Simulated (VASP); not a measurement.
# CdSiP2 (I-42d) in VASP: notebook

The runs below take CdSiP2 through single point, with r2SCAN.

Everything below comes from runs of VASP 6.6.1. Logs are shortened: lines on timing, memory, paths and dates and some standing lists are left out, and cuts for length are marked.

### Step 1. The cell of the first run

Symmetry: I-42d, No. 122, tetragonal system. Conventional cell: a = 5.694 Å, b = 5.694 Å, c = 10.484 Å, α = 90.00°, β = 90.00°, γ = 90.00°. Cd (site symmetry -4) has 4 P at 2.57 Å within 3.4 Å. Within 3.0 Å of Si (site symmetry -4) lie 4 P at 2.26 Å. Within 3.0 Å of P (site symmetry 2) lie 2 Si at 2.26 Å and 2 Cd at 2.57 Å.

### Step 2. Single point, r2SCAN

POSCAR

```
CdSiP2
1.0
   -2.8468551603      2.8468551603      5.2420618463
    2.8468551603     -2.8468551603      5.2420618463
    2.8468551603      2.8468551603     -5.2420618463
Cd Si P
2 2 4
Direct
    0.7500000000      0.2500000000      0.5000000000
    0.0000000000      0.0000000000      0.0000000000
    0.5000000000      0.5000000000      0.0000000000
    0.2500000000      0.7500000000      0.5000000000
    0.8750000000      0.8288409898      0.4538409898
    0.1711590102      0.6250000000      0.0461590102
    0.3750000000      0.4211590102      0.5461590102
    0.5788409898      0.1250000000      0.9538409898
```

INCAR.step1

```
PREC     = Accurate       # precision mode
ENCUT    = 550            # plane-wave cutoff, eV
ISMEAR   = -1             # smearing method
SIGMA    = 0.02           # smearing width, eV
LREAL    = False          # projectors in reciprocal space
LASPH    = True           # aspherical terms in the spheres
NELM     = 120            # most SCF steps
NBANDS   = 36             # bands
GGA      = PE             # functional
ALGO     = Normal         # electronic algorithm
EDIFF    = 1E-5           # SCF threshold, eV
LWAVE    = True           # write WAVECAR
LCHARG   = False          # write CHGCAR
GGA_COMPAT= False
```

INCAR.step2

```
PREC     = Accurate       # precision mode
ENCUT    = 550            # plane-wave cutoff, eV
EDIFF    = 1E-6           # SCF threshold, eV
ISMEAR   = -1             # smearing method
SIGMA    = 0.02           # smearing width, eV
LREAL    = False          # projectors in reciprocal space
LASPH    = True           # aspherical terms in the spheres
NELM     = 120            # most SCF steps
ALGO     = Normal         # electronic algorithm
ISIF     = 2              # what is computed and relaxed
LWAVE    = False          # write WAVECAR
LCHARG   = False          # write CHGCAR
METAGGA  = R2SCAN         # meta-GGA
LMIXTAU  = True         
NBANDS   = 36             # bands
ISTART   = 1            
GGA_COMPAT= False
```

KPOINTS

```
regular mesh
0
Gamma
  6 6 6
```

Potentials or basis: VASP PAW PBE potentials, release 64 (Cd, Si, P).

The run is started by

```sh
> cat potpaw_PBE.64/Cd/POTCAR potpaw_PBE.64/Si/POTCAR potpaw_PBE.64/P/POTCAR > POTCAR
> cp INCAR.step1 INCAR
> mpirun -np 1 vasp_std > vasp.out
> cp INCAR.step2 INCAR
> mpirun -np 1 vasp_std > vasp.out
```

OUTCAR:

```text
PREC = Accurate
   ENCUT = 550
   EDIFF = 1E-6
   ISMEAR = -1
   LREAL = False
   LASPH = True
   NELM = 120
   ISIF = 2
   METAGGA = R2SCAN
   ISTART = 1

 ion  position               nearest neighbor table
   1  0.750  0.250  0.500-   6 2.57   5 2.57   7 2.57   8 2.57
   2  0.000  0.000  0.000-   7 2.57   6 2.57   8 2.57   5 2.57
   3  0.500  0.500  0.000-   5 2.26   6 2.26   8 2.26   7 2.26
   4  0.250  0.750  0.500-   5 2.26   7 2.26   8 2.26   6 2.26
   5  0.875  0.829  0.454-   3 2.26   4 2.26   2 2.57   1 2.57
   6  0.171  0.625  0.046-   3 2.26   4 2.26   2 2.57   1 2.57
   7  0.375  0.421  0.546-   4 2.26   3 2.26   1 2.57   2 2.57
   8  0.579  0.125  0.954-   3 2.26   4 2.26   1 2.57   2 2.57

  LATTYP: Found a body centered tetragonal cell.
 ALAT       =     5.6937103206
 C/A-ratio  =     1.8413517904

  Lattice vectors:

 A1 = (  -2.8468551603,   2.8468551603,   5.2420618463)
 A2 = (   2.8468551603,  -2.8468551603,   5.2420618463)
 A3 = (   2.8468551603,   2.8468551603,  -5.2420618463)

Analysis of symmetry for initial positions (statically):
=====================================================================
 Subroutine PRICEL returns:
 Original cell was already a primitive cell.

 Routine SETGRP: Setting up the symmetry group for a
 body centered tetragonal supercell.

 Subroutine GETGRP returns: Found  8 space group operations
 (whereof  4 operations were pure point group operations)
 out of a pool of 16 trial point group operations.

The static configuration has the point symmetry S_4 .
 The point group associated with its full space group is D_2d.

Analysis of symmetry for dynamics (positions and initial velocities):
=====================================================================
 Subroutine PRICEL returns:
 Original cell was already a primitive cell.

 Routine SETGRP: Setting up the symmetry group for a
 body centered tetragonal supercell.

 Subroutine GETGRP returns: Found  8 space group operations
 (whereof  4 operations were pure point group operations)
 out of a pool of 16 trial point group operations.

The dynamic configuration has the point symmetry S_4 .
 The point group associated with its full space group is D_2d.

 Subroutine INISYM returns: Found  8 space group operations
 (whereof  4 operations are pure point group operations),
 and found     1 'primitive' translations

----------------------------------------------------------------------------------------

                                     Primitive cell

  volume of cell :     169.9389

  direct lattice vectors                    reciprocal lattice vectors
    -2.846855160  2.846855160  5.242061846     0.000000000  0.175632399  0.095382316
     2.846855160 -2.846855160  5.242061846     0.175632399  0.000000000  0.095382316
     2.846855160  2.846855160 -5.242061846     0.175632399  0.175632399  0.000000000

  length of vectors
     6.609718678  6.609718678  6.609718678     0.199861266  0.199861266  0.248381720

  position of ions in fractional coordinates (direct lattice)
     0.750000000  0.250000000  0.500000000
     0.000000000  0.000000000  0.000000000
     0.500000000  0.500000000  0.000000000
     0.250000000  0.750000000  0.500000000
     0.875000000  0.828840990  0.453840990
     0.171159010  0.625000000  0.046159010
     0.375000000  0.421159010  0.546159010
     0.578840990  0.125000000  0.953840990

  ion indices of the primitive-cell ions
   primitive index   ion index
                 1           1
                 2           2
                 3           3
                 4           4
                 5           5
                 6           6
                 7           7
                 8           8

----------------------------------------------------------------------------------------

 KPOINTS: regular mesh

Automatic generation of k-mesh.
 Grid dimensions read from file:
 generate k-points for:    6    6    6

 Generating k-lattice:

  Cartesian coordinates                     Fractional coordinates (reciprocal lattice)
     0.000000000  0.029272066  0.015897053     0.166666667  0.000000000  0.000000000
     0.029272066  0.000000000  0.015897053     0.000000000  0.166666667  0.000000000
     0.029272066  0.029272066  0.000000000     0.000000000  0.000000000  0.166666667

  Length of vectors
     0.033310211  0.033310211  0.041396953

  Shift w.r.t. Gamma in fractional coordinates (k-lattice)
     0.000000000  0.000000000  0.000000000

 Subroutine IBZKPT returns following result:
 ===========================================

 Found     30 irreducible k-points:

 Following reciprocal coordinates:
            Coordinates               Weight
  0.000000  0.000000  0.000000      1.000000
  0.166667  0.000000  0.000000      8.000000
  0.333333  0.000000  0.000000      8.000000
  0.500000  0.000000  0.000000      4.000000
  0.166667  0.166667  0.000000      8.000000
  0.333333  0.166667  0.000000     16.000000
[... 16 lines left out ...]
 -0.333333 -0.333333  0.166667      8.000000
 -0.166667 -0.333333  0.166667      8.000000
 [... further k-points ...]
   k-points           NKPTS =     30   k-points in BZ     NKDIM =     30   number of bands    NBANDS=     36
   number of dos      NEDOS =    301   number of ions     NIONS =      8
   total plane-waves  NPLWV = 157464
   dimension x,y,z NGX =    54 NGY =   54 NGZ =   54
   dimension x,y,z NGXF=   108 NGYF=  108 NGZF=  108
   ions per type =               2   2   4
   NGX,Y,Z   is equivalent  to a cutoff of  13.58, 13.58, 13.58 a.u.
   NGXF,Y,Z  is equivalent  to a cutoff of  27.16, 27.16, 27.16 a.u.
 SYSTEM =  unknown system
   PREC   = accura    normal or accurate (medium, high low for compatibility)
   ISTART =      1    job   : 0-new  1-cont  2-samecut
   ICHARG =      0    charge: 1-file 2-atom 10-const
   ISPIN  =      1    spin polarized calculation?
   LNONCOLLINEAR =      F non collinear calculations
   LSORBIT =      F    spin-orbit coupling
   LASPH  =      T    aspherical Exc in radial PAW
   ENCUT  =  550.0 eV  40.42 Ry    6.36 a.u.  12.64 12.64 12.64*2*pi/ulx,y,z
   NELM   =    120;   NELMIN=  2; NELMDL=  0     # of ELM steps
   EDIFF  = 0.1E-05   stopping-criterion for ELM
   LREAL  =      F    real-space projection
   EDIFFG = 0.1E-04   stopping-criterion for IOM
   NSW    =      0    number of steps for IOM
   IBRION =     -1    ionic relax: 0-MD 1-quasi-New 2-CG
   NFREE  =      0    steps in history (QN), initial steepest desc. (CG)
   ISIF   =      2    stress and relaxation
   ISYM   =      2    0-nonsym 1-usesym 2-fastsym
   POTIM  = 0.5000    time-step for ionic-motion
   TEBEG  =    0.0;   TEEND  =   0.0 temperature during run
   PSTRESS=    0.0 pullay stress
   NELECT =      52.0000    total number of electrons
   NUPDOWN=      -1.0000    fix difference up-down
   EMIN   =  10.00;   EMAX   =-10.00  energy-range for DOS
   EFERMI =   0.00;   METHOD = LEGACY
   ISMEAR =    -1;   SIGMA  =   0.02  broadening in eV -4-tet -1-fermi 0-gaus
   EFERMI_NEDOS =   21; number of points for ismear=-14 and -15
   IALGO  =     38    algorithm
   IMIX   =      4    mixing-type and parameters
     AMIX     =   0.40;   BMIX     =  1.00
     AMIX_MAG =   1.60;   BMIX_MAG =  1.00
  volume/ion in A,a.u.               =      21.24       143.35
  Fermi-wavevector in a.u.,A,eV,Ry     =   1.103176  2.084701 16.558267  1.216998
  Thomas-Fermi vector in A             =   2.239631
   LORBIT       =      0    0 simple, 1 ext, 2 COOP (PROOUT), +10 PAW based schemes
   METAGGA = R2SCAN    functional components
   LHFCALC =     F    Hartree Fock is set to
   AEXX    =    0.0000 exact exchange contribution
   IVDW    =     0    specifies the selected vdW correction
   LEPSILON=     F    determine dielectric tensor
   LRPA    =     F    only Hartree local field effects (RPA)
 non-spin polarized calculation
  energy-cutoff  :      550.00
  volume of cell :      169.94
 maximum number of plane-waves:      5004
 NGX is ok and might be reduce to    54

 number of electron      52.0000002 magnetization

 Free energy of the ion-electron system (eV)
  ---------------------------------------------------
  ext. energy  EPLUGINS =         0.00000000
  ---------------------------------------------------
  free energy    TOTEN  =       -95.93631952 eV

  energy without entropy =      -95.93631952  energy(sigma->0) =      -95.93631952

 E-fermi :   4.2080     XC(G=0): -10.1355

 val. band max:        3.8388683003   @ k =   0.0000   0.0000   0.0000
 cond. band min:       5.4501507914   @ k =   0.0000   0.0000   0.0000
 fundamental gap:      1.6112824911
 Fermi energy:         4.2079685496

 k-point     1 :       0.0000    0.0000    0.0000
  band No.  band energies     occupation
      1      -9.4022      2.00000
      2      -6.7776      2.00000
      3      -6.7671      2.00000
      4      -6.7671      2.00000
      5      -5.2137      2.00000
      6      -4.5769      2.00000
[... 28 lines left out ...]
     35       9.2478      0.00000
     36      10.2116      0.00000

 k-point     2 :       0.1667    0.0000    0.0000
  band No.  band energies     occupation
      1      -9.2979      2.00000
      2      -7.0350      2.00000
      3      -6.8112      2.00000
      4      -6.7904      2.00000
      5      -5.0584      2.00000
      6      -4.5832      2.00000
[... 28 lines left out ...]
     35       9.4496      0.00000
     36       9.9680      0.00000
[... 817 lines left out ...]
     35       9.3337      0.00000
     36      10.1519      0.00000

 k-point    24 :      -0.1667   -0.3333    0.1667
  band No.  band energies     occupation
      1      -9.0927      2.00000
      2      -7.5314      2.00000
      3      -6.8410      2.00000
      4      -6.7884      2.00000
      5      -4.9142      2.00000
      6      -4.5939      2.00000
[... 28 lines left out ...]
     35       8.9593      0.00000
     36       9.8005      0.00000

 [... further k-points ...]

------------------------ aborting loop because EDIFF is reached ----------------------------------------

  FORCE on cell =-STRESS in cart. coord.  units (eV):
  Direction    XX          YY          ZZ          XY          YZ          ZX
  --------------------------------------------------------------------------------------
  -------------------------------------------------------------------------------------
  Total       -0.0930322     -0.0930322     -0.1016184      0.0000000      0.0000000      0.0000000
  in kB       -0.8771040     -0.8771040     -0.9580545      0.0000000      0.0000000      0.0000000
  external PRESSURE =      -0.9040875 kB  Pullay stress =       0.0000000 kB

 VOLUME and BASIS-vectors are now :
 -----------------------------------------------------------------------------
  energy-cutoff  :      550.00
  volume of cell :      169.94
      direct lattice vectors                 reciprocal lattice vectors
    -2.846855160  2.846855160  5.242061846     0.000000000  0.175632399  0.095382316
     2.846855160 -2.846855160  5.242061846     0.175632399  0.000000000  0.095382316
     2.846855160  2.846855160 -5.242061846     0.175632399  0.175632399  0.000000000

 POSITION                                       TOTAL-FORCE (eV/Angst)
 -----------------------------------------------------------------------------------
      0.00000      2.84686      2.62103        -0.000000      0.000000      0.000000
      0.00000      0.00000      0.00000        -0.000000      0.000000     -0.000000
      0.00000      0.00000      5.24206        -0.000000      0.000000     -0.000000
      2.84686      0.00000      2.62103        -0.000000      0.000000      0.000000
      1.16061      1.42343      6.55258        -0.057366      0.000000      0.000000
      1.42343     -1.16061      3.93155        -0.000000      0.057366     -0.000000
      1.68624      1.42343      1.31052         0.057366      0.000000     -0.000000
      1.42343      4.00747     -1.31052        -0.000000     -0.057366      0.000000
 -----------------------------------------------------------------------------------
    total drift:                                0.000000      0.000000     -0.000000

  FREE ENERGIE OF THE ION-ELECTRON SYSTEM (eV)
  ---------------------------------------------------
  free  energy   TOTEN  =       -95.9363195201 eV

  energy  without entropy=      -95.9363195200  energy(sigma->0) =      -95.93631952
```

It took 10 min on 1 thread of Intel Xeon 6975P-C (Granite Rapids), shared host; peak memory 0.52 GiB.

Results:

```yaml
Free_energy: -95.9363 eV
Pressure: -0.1 GPa
Largest_force: 0.057 eV/Å
Band_gap_on_the_k_mesh: 1.61 eV
```

Forces in eV/Å, atoms in the order of the input:
```
Cd   0.000  0.000  0.000
Cd   0.000  0.000  0.000
Si   0.000  0.000  0.000
Si   0.000  0.000  0.000
P   -0.057  0.000  0.000
P    0.000  0.057  0.000
P    0.057  0.000  0.000
P    0.000 -0.057  0.000
```

Caveat: the PAW data sets were made with another functional, which shifts forces and pressure a little.

### Step 3. Single point, r2SCAN

POSCAR is that of step 2.

INCAR.step1

```
ALGO = Normal ; EDIFF = 1E-5
ENCUT = 550 ; GGA = PE
GGA_COMPAT = False ; ISMEAR = 0
LASPH = True ; LCHARG = False
LREAL = False ; LWAVE = True
NBANDS = 36 ; NELM = 120
PREC = Accurate ; SIGMA = 0.01
```

INCAR.step2

```
ALGO = Normal ; EDIFF = 1E-6
ENCUT = 550 ; GGA_COMPAT = False
ISIF = 2 ; ISMEAR = 0
ISTART = 1 ; LASPH = True
LCHARG = False ; LMIXTAU = True
LREAL = False ; LWAVE = False
METAGGA = R2SCAN ; NBANDS = 36
NELM = 120 ; PREC = Accurate
SIGMA = 0.01
```

KPOINTS

```
k-points
0
Gamma
  6 6 6
```

Potentials or basis: VASP PAW PBE potentials, release 64 (Cd, Si, P).

The run is started by

```sh
> cat potpaw_PBE.64/Cd/POTCAR potpaw_PBE.64/Si/POTCAR potpaw_PBE.64/P/POTCAR > POTCAR
> cp INCAR.step1 INCAR
> mpirun -np 1 vasp_std > vasp.out
> cp INCAR.step2 INCAR
> mpirun -np 1 vasp_std > vasp.out
```

It took 11 min on 1 thread of Intel Xeon 6975P-C (Granite Rapids), shared host; peak memory 0.52 GiB.

It converged, with:

* Free energy: -95.9363 eV
* Pressure: -0.1 GPa
* Largest force: 0.057 eV/Å
* Band gap on the k mesh: 1.61 eV

Forces on the atoms (eV/Å):
```
Cd   0.000  0.000  0.000
Cd   0.000  0.000  0.000
Si   0.000  0.000  0.000
Si   0.000  0.000  0.000
P   -0.057  0.000  0.000
P    0.000  0.057  0.000
P    0.057  0.000  0.000
P    0.000 -0.057  0.000
```

Levels at points of the mesh, in eV from the valence-band top:
```
           k point  band 24  band 25  band 26  band 27  band 28  band 29
(0.00, 0.00, 0.00)    -0.27    -0.27     0.00     1.61     2.27     2.46
(0.50, 0.00, 0.00)    -1.61    -0.89    -0.51     2.78     3.15     3.27
(0.50, 0.50, 0.00)    -0.92    -0.45    -0.45     2.25     2.25     3.32
(0.50, 0.50, 0.50)    -1.86    -0.77    -0.77     2.24     2.24     2.31
```

Caveat: the PAW data sets were made with another functional, which shifts forces and pressure a little. A k mesh can miss the band edges.
